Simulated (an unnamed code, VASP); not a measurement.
One calculation of As, two programs

Contents of POSCAR:

```
As
1.0
    2.7036817444      0.0000000000      0.0000000000
    0.0000000000      2.7036817444      0.0000000000
    0.0000000000      0.0000000000      2.7036817444
As
1
Direct
    0.5000000000      0.5000000000      0.5000000000
```

File INCAR.step1:

```
SYSTEM = As
PREC = Accurate
ENCUT = 500
EDIFF = 1E-5
ISMEAR = -1
SIGMA = 0.05
LREAL = .FALSE.
LASPH = .TRUE.
NELM = 300
ALGO = All
LWAVE = .TRUE.
LCHARG = .FALSE.
GGA = PE
NBANDS = 8
GGA_COMPAT = .FALSE.
IBRION = 2
ISIF = 3
EDIFFG = -0.005
NELMIN = 4
NSW = 100
ISEARCH = 1
KPAR = 4
```

The input INCAR.step2:

```
SYSTEM = As
PREC = Accurate
ENCUT = 500
EDIFF = 1E-7
ISMEAR = -1
SIGMA = 0.05
LREAL = .FALSE.
LASPH = .TRUE.
NELM = 300
ALGO = All
ISIF = 3
LWAVE = .FALSE.
LCHARG = .FALSE.
GGA = PS
LHFCALC = .TRUE.
AEXX = 0.25
PRECFOCK = Normal
IBRION = 2
NSW = 60
EDIFFG = -0.01
ISTART = 1
GGA_COMPAT = .FALSE.
NELMIN = 4
ISEARCH = 1
KPAR = 4
```

File KPOINTS:

```
regular mesh
0
G
  5 5 5
  0 0 0
```

input

```
crystal:
  lattice:
    - [2.7036817444, 0.0, 0.0]
    - [0.0, 2.7036817444, 0.0]
    - [0.0, 0.0, 2.7036817444]
  atoms:
    - { symbol: As, position: [0.5, 0.5, 0.5] }
hamiltonian:
  xc: { exchange: pbesol, correlation: pbesol, exx: { coeff: 0.25 } }
  pseudopotentials: { kind: paw }
kpoints:
  mp_grid: { grid: [5, 5, 5] }
scf:
  occupations: { method: fermi_dirac, width: 0.05 }
output:
  forces: true
  stress: true
  eigenvalues: true
relax:
  f_tol: 0.01
  max_steps: 40
  cell: { stress_tol: 0.05 }
```

Alike in both runs: task relaxation of cell and atoms; functional PBEsol-based global hybrid with a share of 0.25 of exact exchange; k mesh 5 × 5 × 5; occupations fermi-dirac, width 0.05 eV; no spin polarisation.

|  | VASP | unnamed code |
| --- | --- | --- |
| version | VASP 6.6.1 | unnamed code |
| potentials or method | VASP PAW PBE potentials, release 64 (As) | unnamed-code PAW |
| plane-wave cutoff (eV) | 500 | 420 |
| valence electrons in the cell | 5 | 15 |

```tsv
	VASP	unnamed code	unnamed code less VASP
gap on the k mesh at the Fermi level, each at its own relaxed structure (eV)	none	none	-
relaxed volume (Å³/atom)	19.21	19.27	+0.057
relaxed length of the cell vector where the two differ most in proportion (Å)	2.678	2.681	+0.0026
```

VASP's potentials were made for PBE, not for PBEsol-based global hybrid. A gap of «none» marks a metal or a gap that the smearing closes. VASP's potentials hold 5 valence electrons a cell and the unnamed code's 15, so a difference there can come from the potentials and not from the codes.

The k mesh is coarse, so the values compare programs but aren't converged. Noted on the unnamed code's run: the plane-wave basis is chosen anew once the cell has moved, so the energies of steps on either side of that aren't comparable.

Run times:

- unnamed code: 22 s of wall time on 1 NVIDIA H100 GPU, with 2 threads of an AMD EPYC 7R13 (Zen 3).

Each time is that of a single run on a host shared with other jobs, which can slow it. The unnamed code's time covers its whole relaxation, of 5 steps. The unnamed code was a development build.
